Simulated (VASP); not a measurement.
A run of VASP 6.6.1 is set up as follows.

INCAR

```
SYSTEM = TaW
PREC = Accurate ; ENCUT = 500
EDIFF = 1E-6 ; ISMEAR = -1
SIGMA = 0.05 ; LREAL = .False.
LASPH = .True. ; NELM = 120
ALGO = Normal ; ISIF = 2
LWAVE = .False. ; LCHARG = .False.
GGA = PS ; NBANDS = 20
GGA_COMPAT = .False.
```

Contents of KPOINTS:

```
Automatic mesh
0
Gamma
  11 11 7
  0 0 0
```

Contents of POSCAR:

```
TaW
1.0
    1.6141287900     -2.3070255000      0.0000000000
    1.6141287900      2.3070255000      0.0000000000
    0.0000000000      0.0000000000      4.5213984100
Ta W
1 1
Direct
   -0.0900000000     -0.0900000000     -0.0900000000
    0.5900000000      0.5900000000      0.5900000000
```

Potentials or basis: VASP PAW PBE potentials, release 64 (Ta_sv_GW, W_sv).

Launch:

```sh
$ cat potpaw_PBE.64/Ta_sv_GW/POTCAR potpaw_PBE.64/W_sv/POTCAR > POTCAR
$ mpirun -np 1 vasp_std > vasp.out
```

**Question.** Estimate the pressure.

**Answer.** 118.7 GPa.

**Question.** Predict the largest force.

**Answer.** 34.510 eV/Å.

Forces on the atoms (eV/Å):
```
Ta   17.378   0.000  29.815
W   -17.378   0.000 -29.815
```

Caveat: the cell differs from its parent crystal (shortest bond scaled by 0.64); the PAW data sets were made with another functional, which shifts forces and pressure a little.

Timing: the PBEsol single point behind this (2 atoms in its input) needed 72 s of wall time on one MPI rank of Intel Xeon Platinum 8559C (Emerald Rapids). The host was shared, so the time is rough.
